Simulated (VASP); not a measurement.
# Si (a cell with a defect) in VASP: single point with LDA

Aim: the single point of Si (a cell with a defect) with LDA.

Program: VASP 6.6.1. These are calculated values, not measurements. Logs are shortened: lines on timing, memory, paths and dates and some standing lists are left out, and cuts for length are marked.

## 1. The cell of the first run

The cell holds a defect, 17 atoms: a = 7.679 Å, b = 7.679 Å, c = 7.679 Å, α = 60.00°, β = 60.00°, γ = 60.00°.

## 2. Single point, LDA

Contents of INCAR:

```
SYSTEM = Si
  ALGO = Normal
  EDIFF = 1E-6
  ENCUT = 400
  GGA_COMPAT = .False.
  ISIF = 2
  ISMEAR = -1
  LASPH = .True.
  LCHARG = .False.
  LREAL = .False.
  LWAVE = .False.
  NBANDS = 48
  NELM = 120
  PREC = Accurate
  SIGMA = 0.02
```

Contents of KPOINTS:

```
k-points
0
Gamma
  2 2 2
  0 0 0
```

Contents of POSCAR:

```
Si
1.0
    0.0000000000      5.4300000000      5.4300000000
    5.4300000000      0.0000000000      5.4300000000
    5.4300000000      5.4300000000      0.0000000000
Si
17
Direct
   -0.0001222836      0.0006594843      0.0011204420
    0.1244671271      0.1251538674      0.1255943831
   -0.0001250460      0.0007023941      0.4991528545
    0.1212973297      0.1221341621      0.6287100368
   -0.0001195212      0.4987117864      0.0011469613
    0.1212785451      0.6282463168      0.1226286372
   -0.0065167587      0.5021659300      0.5026355433
    0.1212886740      0.6282932781      0.6287383978
    0.4980265193      0.0006401473      0.0010996317
    0.6274683241      0.1220966851      0.1226092081
    0.5013114180     -0.0056322284      0.5026027624
    0.6274655617      0.1221443831      0.6286907919
    0.5012630755      0.5020755985     -0.0049958564
    0.6274685083      0.6282305709      0.1226292818
    0.5013139963      0.5021727440      0.5026351750
    0.6242981584      0.6251823204      0.6258300184
    0.3742831492      0.3751803867      0.3758595764
```

Potentials or basis: VASP PAW LDA potentials, release 64 (Si).

Launch:

```bash
$ cat potpaw_LDA.64/Si/POTCAR > POTCAR
$ mpirun -np 1 vasp_std > vasp.out
```

OUTCAR:

```text
SYSTEM = Si
   EDIFF = 1E-6
   ENCUT = 400
   ISIF = 2
   ISMEAR = -1
   LASPH = .True.
   LREAL = .False.
   NELM = 120
   PREC = Accurate

 ion  position               nearest neighbor table
   1  1.000  0.001  0.001-  10 2.34   4 2.34   6 2.34   2 2.34
   2  0.124  0.125  0.126-   1 2.34   5 2.34   3 2.34   9 2.34
   3  1.000  0.001  0.499-  12 2.34   8 2.34   4 2.34   2 2.34
   4  0.121  0.122  0.629-   1 2.34   3 2.34  11 2.38   7 2.38  17 2.75
   5  1.000  0.499  0.001-   8 2.34  14 2.34   6 2.34   2 2.34
   6  0.121  0.628  0.123-   1 2.34   5 2.34  13 2.38   7 2.38  17 2.75
   7  0.993  0.502  0.503-  16 2.31   6 2.38   4 2.38   8 2.38  17 2.39
   8  0.121  0.628  0.629-   5 2.34   3 2.34  15 2.38   7 2.38  17 2.75
   9  0.498  0.001  0.001-  10 2.34  12 2.34  14 2.34   2 2.34
  10  0.627  0.122  0.123-   9 2.34   1 2.34  13 2.38  11 2.38  17 2.75
  11  0.501  0.994  0.503-  16 2.31  10 2.38   4 2.38  12 2.38  17 2.39
  12  0.627  0.122  0.629-   9 2.34   3 2.34  11 2.38  15 2.38  17 2.75
  13  0.501  0.502  0.995-  16 2.31  10 2.38   6 2.38  14 2.38  17 2.39
  14  0.627  0.628  0.123-   9 2.34   5 2.34  13 2.38  15 2.38  17 2.75
  15  0.501  0.502  0.503-  16 2.31  14 2.38   8 2.38  12 2.38  17 2.39
  16  0.624  0.625  0.626-  13 2.31   7 2.31  11 2.31  15 2.31
  17  0.374  0.375  0.376-  15 2.39   7 2.39  11 2.39  13 2.39   8 2.75  12 2.75   4 2.75   6 2.75
                            14 2.75  10 2.75

  LATTYP: Found a face centered cubic cell.
 ALAT       =    10.8600000000

  Lattice vectors:

 A1 = (   0.0000000000,   5.4300000000,   5.4300000000)
 A2 = (   5.4300000000,   0.0000000000,   5.4300000000)
 A3 = (   5.4300000000,   5.4300000000,   0.0000000000)

Analysis of symmetry for initial positions (statically):
=====================================================================
 Subroutine PRICEL returns:
 Original cell was already a primitive cell.

 Routine SETGRP: Setting up the symmetry group for a
 face centered cubic supercell.

 Subroutine GETGRP returns: Found  1 space group operations
 (whereof  1 operations were pure point group operations)
 out of a pool of 48 trial point group operations.

The static configuration has the point symmetry C_1 .

Analysis of symmetry for dynamics (positions and initial velocities):
=====================================================================
 Subroutine PRICEL returns:
 Original cell was already a primitive cell.

 Routine SETGRP: Setting up the symmetry group for a
 face centered cubic supercell.

 Subroutine GETGRP returns: Found  1 space group operations
 (whereof  1 operations were pure point group operations)
 out of a pool of 48 trial point group operations.

The dynamic configuration has the point symmetry C_1 .

 Subroutine INISYM returns: Found  1 space group operations
 (whereof  1 operations are pure point group operations),
 and found     1 'primitive' translations

----------------------------------------------------------------------------------------

                                     Primitive cell

  volume of cell :     320.2060

  direct lattice vectors                    reciprocal lattice vectors
     0.000000000  5.430000000  5.430000000    -0.092081031  0.092081031  0.092081031
     5.430000000  0.000000000  5.430000000     0.092081031 -0.092081031  0.092081031
     5.430000000  5.430000000  0.000000000     0.092081031  0.092081031 -0.092081031

  length of vectors
     7.679179644  7.679179644  7.679179644     0.159489025  0.159489025  0.159489025

  position of ions in fractional coordinates (direct lattice)
     0.999877716  0.000659484  0.001120442
     0.124467127  0.125153867  0.125594383
     0.999874954  0.000702394  0.499152854
     0.121297330  0.122134162  0.628710037
     0.999880479  0.498711786  0.001146961
     0.121278545  0.628246317  0.122628637
[... 9 lines left out ...]
     0.624298158  0.625182320  0.625830018
     0.374283149  0.375180387  0.375859576

  ion indices of the primitive-cell ions
   primitive index   ion index
                 1           1
                 2           2
                 3           3
                 4           4
                 5           5
                 6           6
[... 9 lines left out ...]
                16          16
                17          17

----------------------------------------------------------------------------------------

 KPOINTS: k-points

Automatic generation of k-mesh.
 Grid dimensions read from file:
 generate k-points for:    2    2    2

 Generating k-lattice:

  Cartesian coordinates                     Fractional coordinates (reciprocal lattice)
    -0.046040516  0.046040516  0.046040516     0.500000000  0.000000000  0.000000000
     0.046040516 -0.046040516  0.046040516     0.000000000  0.500000000  0.000000000
     0.046040516  0.046040516 -0.046040516     0.000000000  0.000000000  0.500000000

  Length of vectors
     0.079744512  0.079744512  0.079744512

  Shift w.r.t. Gamma in fractional coordinates (k-lattice)
     0.000000000  0.000000000  0.000000000

 Subroutine IBZKPT returns following result:
 ===========================================

 Found      8 irreducible k-points:

 Following reciprocal coordinates:
            Coordinates               Weight
  0.000000  0.000000  0.000000      1.000000
  0.500000  0.000000  0.000000      1.000000
  0.000000  0.500000  0.000000      1.000000
  0.000000  0.000000  0.500000      1.000000
  0.500000  0.500000  0.500000      1.000000
  0.500000  0.500000  0.000000      1.000000
  0.000000  0.500000  0.500000      1.000000
  0.500000  0.000000  0.500000      1.000000
   k-points           NKPTS =      8   k-points in BZ     NKDIM =      8   number of bands    NBANDS=     48
   number of dos      NEDOS =    301   number of ions     NIONS =     17
   total plane-waves  NPLWV = 125000
   dimension x,y,z NGX =    50 NGY =   50 NGZ =   50
   dimension x,y,z NGXF=   100 NGYF=  100 NGZF=  100
   ions per type =              17
   NGX,Y,Z   is equivalent  to a cutoff of  10.82, 10.82, 10.82 a.u.
   NGXF,Y,Z  is equivalent  to a cutoff of  21.65, 21.65, 21.65 a.u.
 SYSTEM =  Si
   PREC   = accura    normal or accurate (medium, high low for compatibility)
   ISTART =      0    job   : 0-new  1-cont  2-samecut
   ICHARG =      2    charge: 1-file 2-atom 10-const
   ISPIN  =      1    spin polarized calculation?
   LNONCOLLINEAR =      F non collinear calculations
   LSORBIT =      F    spin-orbit coupling
   LASPH  =      T    aspherical Exc in radial PAW
   ENCUT  =  400.0 eV  29.40 Ry    5.42 a.u.  12.52 12.52 12.52*2*pi/ulx,y,z
   NELM   =    120;   NELMIN=  2; NELMDL= -5     # of ELM steps
   EDIFF  = 0.1E-05   stopping-criterion for ELM
   LREAL  =      F    real-space projection
   EDIFFG = 0.1E-04   stopping-criterion for IOM
   NSW    =      0    number of steps for IOM
   IBRION =     -1    ionic relax: 0-MD 1-quasi-New 2-CG
   NFREE  =      0    steps in history (QN), initial steepest desc. (CG)
   ISIF   =      2    stress and relaxation
   ISYM   =      2    0-nonsym 1-usesym 2-fastsym
   POTIM  = 0.5000    time-step for ionic-motion
   TEBEG  =    0.0;   TEEND  =   0.0 temperature during run
   PSTRESS=    0.0 pullay stress
   NELECT =      68.0000    total number of electrons
   NUPDOWN=      -1.0000    fix difference up-down
   EMIN   =  10.00;   EMAX   =-10.00  energy-range for DOS
   EFERMI =   0.00;   METHOD = LEGACY
   ISMEAR =    -1;   SIGMA  =   0.02  broadening in eV -4-tet -1-fermi 0-gaus
   EFERMI_NEDOS =   21; number of points for ismear=-14 and -15
   IALGO  =     38    algorithm
   IMIX   =      4    mixing-type and parameters
     AMIX     =   0.40;   BMIX     =  1.00
     AMIX_MAG =   1.60;   BMIX_MAG =  1.00
  volume/ion in A,a.u.               =      18.84       127.11
  Fermi-wavevector in a.u.,A,eV,Ry     =   0.976715  1.845724 12.979587  0.953973
  Thomas-Fermi vector in A             =   2.107356
   LORBIT       =      0    0 simple, 1 ext, 2 COOP (PROOUT), +10 PAW based schemes
   GGA     = CA    functional components
   LHFCALC =     F    Hartree Fock is set to
   AEXX    =    0.0000 exact exchange contribution
   IVDW    =     0    specifies the selected vdW correction
   LEPSILON=     F    determine dielectric tensor
   LRPA    =     F    only Hartree local field effects (RPA)
 non-spin polarized calculation
  energy-cutoff  :      400.00
  volume of cell :      320.21
 maximum number of plane-waves:      5817
   NGX = 25   NGY = 25   NGZ = 25

 number of electron      68.0000001 magnetization

 Free energy of the ion-electron system (eV)
  ---------------------------------------------------
  ext. energy  EPLUGINS =         0.00000000
  ---------------------------------------------------
  free energy    TOTEN  =       -97.54586851 eV

  energy without entropy =      -97.53467332  energy(sigma->0) =      -97.54027091

 E-fermi :   6.7907     XC(G=0):  -9.8492

 val. band max:        6.5681280799   @ k =   0.0000   0.0000   0.0000
 cond. band min:       6.8077828098   @ k =   0.0000   0.5000   0.5000
 fundamental gap:      0.2396547299
 Fermi energy:         6.7907379548

 k-point     1 :       0.0000    0.0000    0.0000
  band No.  band energies     occupation
      1      -6.3634      2.00000
      2      -3.8195      2.00000
      3      -3.6711      2.00000
      4      -3.6710      2.00000
      5      -3.6707      2.00000
      6      -2.8429      2.00000
[... 38 lines left out ...]
     45       8.0059      0.00000
     46       8.9699      0.00000

 k-point     2 :       0.5000    0.0000    0.0000
  band No.  band energies     occupation
      1      -5.9641      2.00000
      2      -4.9976      2.00000
      3      -3.6151      2.00000
      4      -3.4736      2.00000
      5      -3.4732      2.00000
      6      -2.9913      2.00000
[... 38 lines left out ...]
     45       9.7202      0.00000
     46       9.8288      0.00000

 k-point     3 :       0.0000    0.5000    0.0000
  band No.  band energies     occupation
      1      -5.9642      2.00000
      2      -4.9976      2.00000
      3      -3.6151      2.00000
      4      -3.4738      2.00000
      5      -3.4732      2.00000
      6      -2.9912      2.00000
[... 38 lines left out ...]
     45       9.7203      0.00000
     46       9.8291      0.00000

 k-point     4 :       0.0000    0.0000    0.5000
  band No.  band energies     occupation
      1      -5.9642      2.00000
      2      -4.9975      2.00000
      3      -3.6148      2.00000
      4      -3.4737      2.00000
      5      -3.4735      2.00000
      6      -2.9912      2.00000
[... 38 lines left out ...]
     45       9.7205      0.00000
     46       9.8297      0.00000

 k-point     5 :       0.5000    0.5000    0.5000
  band No.  band energies     occupation
      1      -5.9641      2.00000
      2      -4.9977      2.00000
      3      -3.6151      2.00000
      4      -3.4736      2.00000
      5      -3.4732      2.00000
      6      -2.9912      2.00000
[... 38 lines left out ...]
     45       9.7202      0.00000
     46       9.8289      0.00000

 k-point     6 :       0.5000    0.5000    0.0000
  band No.  band energies     occupation
      1      -5.8320      2.00000
      2      -4.7655      2.00000
      3      -4.0329      2.00000
      4      -3.9235      2.00000
      5      -3.9234      2.00000
      6      -3.6677      2.00000
[... 38 lines left out ...]
     45      10.0187      0.00000
     46      10.0193      0.00000

 k-point     7 :       0.0000    0.5000    0.5000
  band No.  band energies     occupation
      1      -5.8320      2.00000
      2      -4.7655      2.00000
      3      -4.0329      2.00000
      4      -3.9235      2.00000
      5      -3.9233      2.00000
      6      -3.6677      2.00000
[... 38 lines left out ...]
     45      10.0185      0.00000
     46      10.0196      0.00000

 k-point     8 :       0.5000    0.0000    0.5000
  band No.  band energies     occupation
      1      -5.8320      2.00000
      2      -4.7655      2.00000
      3      -4.0329      2.00000
      4      -3.9235      2.00000
      5      -3.9233      2.00000
      6      -3.6678      2.00000
[... 38 lines left out ...]
     45      10.0187      0.00000
     46      10.0193      0.00000
 [bands above 46 left out]

------------------------ aborting loop because EDIFF is reached ----------------------------------------

  FORCE on cell =-STRESS in cart. coord.  units (eV):
  Direction    XX          YY          ZZ          XY          YZ          ZX
  --------------------------------------------------------------------------------------
  -------------------------------------------------------------------------------------
  Total        3.4738376      3.4744914      3.4743328     -0.0005738      0.0010239     -0.0001770
  in kB       17.3816343     17.3849058     17.3841120     -0.0028710      0.0051231     -0.0008854
  external PRESSURE =      17.3835507 kB  Pullay stress =       0.0000000 kB

 VOLUME and BASIS-vectors are now :
 -----------------------------------------------------------------------------
  energy-cutoff  :      400.00
  volume of cell :      320.21
      direct lattice vectors                 reciprocal lattice vectors
     0.000000000  5.430000000  5.430000000    -0.092081031  0.092081031  0.092081031
     5.430000000  0.000000000  5.430000000     0.092081031 -0.092081031  0.092081031
     5.430000000  5.430000000  0.000000000     0.092081031  0.092081031 -0.092081031

 POSITION                                       TOTAL-FORCE (eV/Angst)
 -----------------------------------------------------------------------------------
      0.00966      5.43542      5.43292         0.002049      0.002356      0.001982
      1.36156      1.35783      1.35544         0.000668     -0.000187     -0.000282
      2.71421      8.13972      5.43314        -0.002218     -0.001744      0.002174
      4.07708      4.07254      1.32183         0.000437     -0.000249      0.000983
      2.71423      5.43558      8.13736        -0.001758      0.002182     -0.001853
      4.07725      1.32442      4.06992         0.000091      0.001167     -0.000044
[... 9 lines left out ...]
      6.79300      6.78820      6.78468        -0.000416     -0.000466      0.000245
      4.07815      4.07328      4.06959        -0.000924     -0.000827      0.000573
 -----------------------------------------------------------------------------------
    total drift:                               -0.000042      0.000004      0.000022

  FREE ENERGIE OF THE ION-ELECTRON SYSTEM (eV)
  ---------------------------------------------------
  free  energy   TOTEN  =       -97.5458685099 eV

  energy  without entropy=      -97.5346733153  energy(sigma->0) =      -97.54027091
```

It took 99 s on 1 thread of Intel Xeon (Emerald Rapids), shared host; peak memory 0.27 GiB.

Results:

| Property | Result |
| --- | --- |
| Free energy | -97.5459 eV |
| Pressure | 1.7 GPa |
| Largest force | 0.007 eV/Å |
| Band gap on the k mesh | zero (bands 34 and 35 overlap by 0.24 eV) |

Forces on the atoms (eV/Å):
```
Si   0.002  0.002  0.002
Si   0.001  0.000  0.000
Si  -0.002 -0.002  0.002
Si   0.000  0.000  0.001
Si  -0.002  0.002 -0.002
Si   0.000  0.001  0.000
Si   0.004 -0.003 -0.004
Si  -0.001  0.000  0.000
Si   0.003 -0.002 -0.003
Si   0.002  0.000  0.000
Si  -0.004  0.004 -0.004
Si   0.000 -0.001  0.000
Si  -0.004 -0.004  0.004
Si   0.000  0.000 -0.001
Si   0.004  0.004  0.004
Si   0.000  0.000  0.000
Si  -0.001 -0.001  0.001
```

Levels at points of the mesh, in eV from the Fermi level:
```tsv
k point	band 30	band 31	band 32	band 33	band 34	band 35	band 36	band 37	band 38	band 39
(0.00, 0.00, 0.00)	-1.68	-0.76	-0.76	-0.76	-0.22	-0.22	-0.22	0.06	0.06	0.41
(0.50, 0.00, 0.00)	-1.51	-1.51	-1.36	-1.36	-0.34	0.54	0.54	0.88	0.88	1.27
(0.00, 0.50, 0.00)	-1.51	-1.51	-1.36	-1.36	-0.34	0.54	0.54	0.88	0.88	1.26
(0.00, 0.00, 0.50)	-1.51	-1.51	-1.36	-1.36	-0.34	0.54	0.54	0.88	0.88	1.26
(0.50, 0.50, 0.50)	-1.51	-1.51	-1.36	-1.36	-0.34	0.54	0.54	0.88	0.88	1.27
(0.50, 0.50, 0.00)	-1.95	-1.95	-1.81	-0.97	0.02	0.72	1.03	1.03	1.14	1.91
(0.00, 0.50, 0.50)	-1.95	-1.95	-1.81	-0.97	0.02	0.72	1.03	1.03	1.14	1.91
(0.50, 0.00, 0.50)	-1.95	-1.95	-1.81	-0.97	0.02	0.72	1.03	1.03	1.14	1.91
```

Caveat: the k points lie up to 0.50 Å⁻¹ apart.

The gap in the log of VASP goes by the Fermi energy; the results here count the filled bands.